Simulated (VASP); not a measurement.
# MnSi15 (F-43m) in VASP: single point with PBEsol+U

Aim: the single point of MnSi15 with PBEsol+U.

Program: VASP 6.6.1. These are calculated values, not measurements. Logs are shortened: lines on timing, memory, paths and dates and some standing lists are left out, and cuts for length are marked.

## 1. The cell of the first run

The structure is cubic, space group F-43m (No. 216). The conventional cell has a = 10.874 Å, b = 10.874 Å, c = 10.874 Å, α = 90.00°, β = 90.00°, γ = 90.00°. Within 3.2 Å of Mn (site symmetry -43m) lie 4 Si at 2.43 Å. Si (site symmetry 2mm) has 4 Si at 2.33 to 2.35 Å within 3.1 Å. Si (site symmetry -43m) has 4 Si at 2.35 Å within 3.1 Å. Within 3.1 Å of Si (site symmetry 3m) lie 3 Si at 2.33 Å and 1 Mn at 2.43 Å. Si (site symmetry 3m) has 4 Si at 2.35 Å within 3.1 Å.

## 2. Single point, PBEsol+U

INCAR reads:

```
PREC = Accurate
ENCUT = 520
EDIFF = 1E-6
ISMEAR = 0
SIGMA = 0.05
LREAL = Auto
LASPH = T
NELM = 150
ALGO = Normal
ISIF = 2
LWAVE = F
LCHARG = F
LMAXMIX = 4
LDAU = T
LDAUTYPE = 2
LDAUL = 2 -1
LDAUU = 5.5 0
LDAUJ = 0 0
LDAUPRINT = 1
GGA = PS
NBANDS = 50
```

KPOINTS reads:

```
regular mesh
0
Gamma
  3 3 3
```

POSCAR reads:

```
MnSi15
1.0
    0.0000000000      5.4370000000      5.4370000000
    5.4370000000      0.0000000000      5.4370000000
    5.4370000000      5.4370000000      0.0000000000
Mn Si
1 15
Direct
    0.0000000000      1.0000000000      1.0000000000
    0.9996156210      0.9996156210      0.5003843790
    0.9996156210      0.5003843790      0.9996156210
    0.9996156210      0.5003843790      0.5003843790
    0.5003843790      0.9996156210      0.9996156210
    0.5003843790      0.9996156210      0.5003843790
    0.5003843790      0.5003843790      0.9996156210
    0.5000000000      0.5000000000      0.5000000000
    0.1288894793      0.1288894793      0.1288894793
    0.1288894793      0.1288894793      0.6133315620
    0.1288894793      0.6133315620      0.1288894793
    0.1256551594      0.6247816135      0.6247816135
    0.6133315620      0.1288894793      0.1288894793
    0.6247816135      0.1256551594      0.6247816135
    0.6247816135      0.6247816135      0.1256551594
    0.6247816135      0.6247816135      0.6247816135
```

Potentials or basis: VASP PAW PBE potentials, release 64 (Mn_pv, Si).

On the command line:

```
$ cat potpaw_PBE.64/Mn_pv/POTCAR potpaw_PBE.64/Si/POTCAR > POTCAR
$ mpirun -np 1 vasp_std > vasp.out
```

OUTCAR:

```text
PREC = Accurate
   ENCUT = 520
   EDIFF = 1E-6
   ISMEAR = 0
   LREAL = Auto
   LASPH = T
   NELM = 150
   ISIF = 2
   GGA = PS

 ion  position               nearest neighbor table
   1  0.000  0.000  0.000-   9 2.43  10 2.43  11 2.43  13 2.43
   2  1.000  1.000  0.500-  10 2.33   9 2.33  12 2.35  14 2.35
   3  1.000  0.500  1.000-  11 2.33   9 2.33  12 2.35  15 2.35
   4  1.000  0.500  0.500-  10 2.33  11 2.33  12 2.35  16 2.35
   5  0.500  1.000  1.000-  13 2.33   9 2.33  14 2.35  15 2.35
   6  0.500  1.000  0.500-  10 2.33  13 2.33  14 2.35  16 2.35
[... 8 lines left out ...]
  15  0.625  0.625  0.126-   8 2.35   7 2.35   3 2.35   5 2.35
  16  0.625  0.625  0.625-   8 2.35   6 2.35   7 2.35   4 2.35

  LATTYP: Found a face centered cubic cell.
 ALAT       =    10.8740000000

  Lattice vectors:

 A1 = (   0.0000000000,   5.4370000000,   5.4370000000)
 A2 = (   5.4370000000,   0.0000000000,   5.4370000000)
 A3 = (   5.4370000000,   5.4370000000,   0.0000000000)

Analysis of symmetry for initial positions (statically):
=====================================================================
 Subroutine PRICEL returns:
 Original cell was already a primitive cell.

 Routine SETGRP: Setting up the symmetry group for a
 face centered cubic supercell.

 Subroutine GETGRP returns: Found 24 space group operations
 (whereof 24 operations were pure point group operations)
 out of a pool of 48 trial point group operations.

The static configuration has the point symmetry T_d .

Analysis of symmetry for dynamics (positions and initial velocities):
=====================================================================
 Subroutine PRICEL returns:
 Original cell was already a primitive cell.

 Routine SETGRP: Setting up the symmetry group for a
 face centered cubic supercell.

 Subroutine GETGRP returns: Found 24 space group operations
 (whereof 24 operations were pure point group operations)
 out of a pool of 48 trial point group operations.

The dynamic configuration has the point symmetry T_d .

 Subroutine INISYM returns: Found 24 space group operations
 (whereof 24 operations are pure point group operations),
 and found     1 'primitive' translations

----------------------------------------------------------------------------------------

                                     Primitive cell

  volume of cell :     321.4460

  direct lattice vectors                    reciprocal lattice vectors
     0.000000000  5.437000000  5.437000000    -0.091962479  0.091962479  0.091962479
     5.437000000  0.000000000  5.437000000     0.091962479 -0.091962479  0.091962479
     5.437000000  5.437000000  0.000000000     0.091962479  0.091962479 -0.091962479

  length of vectors
     7.689079139  7.689079139  7.689079139     0.159283687  0.159283687  0.159283687

  position of ions in fractional coordinates (direct lattice)
     0.000000000  0.000000000  0.000000000
     0.999615621  0.999615621  0.500384379
     0.999615621  0.500384379  0.999615621
     0.999615621  0.500384379  0.500384379
     0.500384379  0.999615621  0.999615621
     0.500384379  0.999615621  0.500384379
[... 8 lines left out ...]
     0.624781613  0.624781613  0.125655159
     0.624781613  0.624781613  0.624781613

  ion indices of the primitive-cell ions
   primitive index   ion index
                 1           1
                 2           2
                 3           3
                 4           4
                 5           5
                 6           6
[... 8 lines left out ...]
                15          15
                16          16

[... 44 lines left out ...]
   ISPIN  =      1    spin polarized calculation?
   LNONCOLLINEAR =      F non collinear calculations
   LSORBIT =      F    spin-orbit coupling
   LASPH  =      T    aspherical Exc in radial PAW
   ENCUT  =  520.0 eV  38.22 Ry    6.18 a.u.  14.30 14.30 14.30*2*pi/ulx,y,z
   NELM   =    150;   NELMIN=  2; NELMDL= -5     # of ELM steps
   EDIFF  = 0.1E-05   stopping-criterion for ELM
   LREAL  =      T    real-space projection
   EDIFFG = 0.1E-04   stopping-criterion for IOM
   NSW    =      0    number of steps for IOM
   IBRION =     -1    ionic relax: 0-MD 1-quasi-New 2-CG
   NFREE  =      0    steps in history (QN), initial steepest desc. (CG)
   ISIF   =      2    stress and relaxation
   ISYM   =      2    0-nonsym 1-usesym 2-fastsym
   POTIM  = 0.5000    time-step for ionic-motion
   TEBEG  =    0.0;   TEEND  =   0.0 temperature during run
   PSTRESS=    0.0 pullay stress
   NELECT =      73.0000    total number of electrons
   NUPDOWN=      -1.0000    fix difference up-down
   EMIN   =  10.00;   EMAX   =-10.00  energy-range for DOS
   EFERMI =   0.00;   METHOD = LEGACY
   ISMEAR =     0;   SIGMA  =   0.05  broadening in eV -4-tet -1-fermi 0-gaus
   EFERMI_NEDOS =   21; number of points for ismear=-14 and -15
   IALGO  =     38    algorithm
   IMIX   =      4    mixing-type and parameters
     AMIX     =   0.40;   BMIX     =  1.00
     AMIX_MAG =   1.60;   BMIX_MAG =  1.00
  volume/ion in A,a.u.               =      20.09       135.58
  Fermi-wavevector in a.u.,A,eV,Ry     =   0.998803  1.887464 13.573270  0.997607
  Thomas-Fermi vector in A             =   2.131051
   LORBIT       =      0    0 simple, 1 ext, 2 COOP (PROOUT), +10 PAW based schemes
 LDA+U is selected, type is set to LDAUTYPE =  2
   angular momentum for each species LDAUL =     2   -1
   U (eV)           for each species LDAUU =   5.5  0.0
   J (eV)           for each species LDAUJ =   0.0  0.0
   GGA     = PS    functional components
   LHFCALC =     F    Hartree Fock is set to
   AEXX    =    0.0000 exact exchange contribution
   IVDW    =     0    specifies the selected vdW correction
   LEPSILON=     F    determine dielectric tensor
   LRPA    =     F    only Hartree local field effects (RPA)
 non-spin polarized calculation
 Gauss-broadening in eV      SIGMA  =   0.05
  energy-cutoff  :      520.00
  volume of cell :      321.45
 maximum number of plane-waves:      8682
 NGX is ok and might be reduce to    60
   NGX = 29   NGY = 29   NGZ = 29

atom =   1  type =  1  l = 2

 onsite density matrix

spin component  1

  0.5916 -0.0000  0.0000 -0.0000  0.0000
 -0.0000  0.5916 -0.0000 -0.0000 -0.0000
  0.0000 -0.0000  0.4129 -0.0000  0.0000
 -0.0000 -0.0000 -0.0000  0.5916 -0.0000
  0.0000 -0.0000  0.0000 -0.0000  0.4129

spin component  2

  0.5916 -0.0000  0.0000 -0.0000  0.0000
 -0.0000  0.5916 -0.0000 -0.0000 -0.0000
  0.0000 -0.0000  0.4129 -0.0000  0.0000
 -0.0000 -0.0000 -0.0000  0.5916 -0.0000
  0.0000 -0.0000  0.0000 -0.0000  0.4129

 occupancies and eigenvectors

  o =  0.4129  v =  0.0000 -0.0000 -0.0000  0.0000  1.0000  0.0000  0.0000  0.0000  0.0000  0.0000      0.0000  0.0000  0.0000  0.0000  0.0000  0.0000  0.0000  0.0000  0.0000  0.0000
  o =  0.4129  v =  0.0000  0.0000  0.0000  0.0000  0.0000  0.0000 -0.0000 -0.0000  0.0000  1.0000      0.0000  0.0000  0.0000  0.0000  0.0000  0.0000  0.0000  0.0000  0.0000  0.0000
  o =  0.4129  v =  0.0000 -0.0000  1.0000 -0.0000  0.0000  0.0000  0.0000  0.0000  0.0000  0.0000      0.0000  0.0000  0.0000  0.0000  0.0000  0.0000  0.0000  0.0000  0.0000  0.0000
  o =  0.4129  v =  0.0000  0.0000  0.0000  0.0000  0.0000  0.0000 -0.0000  1.0000 -0.0000  0.0000      0.0000  0.0000  0.0000  0.0000  0.0000  0.0000  0.0000  0.0000  0.0000  0.0000
  o =  0.5916  v =  0.0000  0.0000  0.0000  0.0000  0.0000  0.0000  0.8650  0.0000  0.5018 -0.0000      0.0000  0.0000  0.0000  0.0000  0.0000  0.0000  0.0000  0.0000  0.0000  0.0000
  o =  0.5916  v =  0.0000  0.8650  0.0000  0.5018 -0.0000  0.0000  0.0000  0.0000  0.0000  0.0000      0.0000  0.0000  0.0000  0.0000  0.0000  0.0000  0.0000  0.0000  0.0000  0.0000
  o =  0.5916  v =  0.0000  0.5018 -0.0000 -0.8650  0.0000  0.0000  0.0000  0.0000  0.0000  0.0000      0.0000  0.0000  0.0000  0.0000  0.0000  0.0000  0.0000  0.0000  0.0000  0.0000
  o =  0.5916  v =  0.0000  0.0000  0.0000  0.0000  0.0000  0.0000  0.5018 -0.0000 -0.8650  0.0000      0.0000  0.0000  0.0000  0.0000  0.0000  0.0000  0.0000  0.0000  0.0000  0.0000
  o =  0.5916  v =  1.0000  0.0000  0.0000  0.0000  0.0000  0.0000  0.0000  0.0000  0.0000  0.0000      0.0000  0.0000  0.0000  0.0000  0.0000  0.0000  0.0000  0.0000  0.0000  0.0000
  o =  0.5916  v =  0.0000  0.0000  0.0000  0.0000  0.0000  1.0000  0.0000  0.0000  0.0000  0.0000      0.0000  0.0000  0.0000  0.0000  0.0000  0.0000  0.0000  0.0000  0.0000  0.0000

 number of electron      73.0000017 magnetization

 Free energy of the ion-electron system (eV)
  ---------------------------------------------------
  ext. energy  EPLUGINS =         0.00000000
  ---------------------------------------------------
  free energy    TOTEN  =       -85.59569040 eV

  energy without entropy =      -85.57698128  energy(sigma->0) =      -85.58633584

 E-fermi :   5.7711     XC(G=0):  -9.6087

 val. band max:        5.6227239323   @ k =   0.3333   0.0000   0.0000
 cond. band min:       5.8085718440   @ k =  -0.3333   0.3333   0.0000
 fundamental gap:      0.1858479116
 Fermi energy:         5.7711312502

 k-point     1 :       0.0000    0.0000    0.0000
  band No.  band energies     occupation
      1     -41.6461      2.00000
      2     -41.6461      2.00000
      3     -41.6461      2.00000
      4      -6.2552      2.00000
      5      -4.0627      2.00000
      6      -4.0627      2.00000
[... 193 lines left out ...]
     47       9.0439      0.00000
     48       9.1012      0.00000
 [bands above 48 left out]

------------------------ aborting loop because EDIFF is reached ----------------------------------------

  FORCE on cell =-STRESS in cart. coord.  units (eV):
  Direction    XX          YY          ZZ          XY          YZ          ZX
  --------------------------------------------------------------------------------------
  -------------------------------------------------------------------------------------
  Total       -2.6515581     -2.6515581     -2.6515581      0.0000000      0.0000000      0.0000000
  in kB      -13.2161130    -13.2161130    -13.2161130      0.0000000      0.0000000      0.0000000
  external PRESSURE =     -13.2161130 kB  Pullay stress =       0.0000000 kB

 VOLUME and BASIS-vectors are now :
 -----------------------------------------------------------------------------
  energy-cutoff  :      520.00
  volume of cell :      321.45
      direct lattice vectors                 reciprocal lattice vectors
     0.000000000  5.437000000  5.437000000    -0.091962479  0.091962479  0.091962479
     5.437000000  0.000000000  5.437000000     0.091962479 -0.091962479  0.091962479
     5.437000000  5.437000000  0.000000000     0.091962479  0.091962479 -0.091962479

 POSITION                                       TOTAL-FORCE (eV/Angst)
 -----------------------------------------------------------------------------------
      0.00000      0.00000      0.00000         0.000000      0.000000      0.000000
      8.15550      8.15550     10.86982         0.000000      0.000000     -0.302233
      8.15550     10.86982      8.15550         0.000000     -0.302233      0.000000
      5.44118      8.15550      8.15550         0.302233      0.000000      0.000000
     10.86982      8.15550      8.15550        -0.302233      0.000000      0.000000
      8.15550      5.44118      8.15550         0.000000      0.302233      0.000000
[... 8 lines left out ...]
      4.08012      4.08012      6.79388         0.023944      0.023944     -0.023944
      6.79388      6.79388      6.79388        -0.023944     -0.023944     -0.023944
 -----------------------------------------------------------------------------------
    total drift:                               -0.000000     -0.000000     -0.000000

  FREE ENERGIE OF THE ION-ELECTRON SYSTEM (eV)
  ---------------------------------------------------
  free  energy   TOTEN  =       -85.5956903983 eV

  energy  without entropy=      -85.5769812830  energy(sigma->0) =      -85.58633584
```

Run time: 12 min. Hardware: 1 thread of Intel Xeon Platinum 8259CL at 2.50GHz (Skylake/Cascade Lake), shared host; peak memory 0.47 GiB.

What came out:

```
Free energy            : -85.5957 eV
Pressure               : -1.3 GPa
Largest force          : 1.416 eV/Å
Band gap on the k mesh : zero (an odd number of electrons rules out a gap without spin polarisation)
```

Forces on the atoms (eV/Å):
```
Mn   0.000  0.000  0.000
Si   0.000  0.000 -0.302
Si   0.000 -0.302  0.000
Si   0.302  0.000  0.000
Si  -0.302  0.000  0.000
Si   0.000  0.302  0.000
Si   0.000  0.000  0.302
Si   0.000  0.000  0.000
Si  -0.818 -0.818 -0.818
Si   0.818  0.818 -0.818
Si   0.818 -0.818  0.818
Si  -0.024  0.024  0.024
Si  -0.818  0.818  0.818
Si   0.024 -0.024  0.024
Si   0.024  0.024 -0.024
Si  -0.024 -0.024 -0.024
```

Eigenvalues of the final occupation matrices:
| site | spin | trace | eigenvalues |
| --- | --- | --- | --- |
| site 1 d | 1 | 2.60 | 0.41 0.41 0.59 0.59 0.59 |
| site 1 d | 2 | 2.60 | 0.41 0.41 0.59 0.59 0.59 |

Caveat: the PAW data sets were made with another functional, which shifts forces and pressure a little; the run has no spin polarisation; U without spin polarisation on a metal has little footing; the U is typed as a test and isn't derived for this compound.
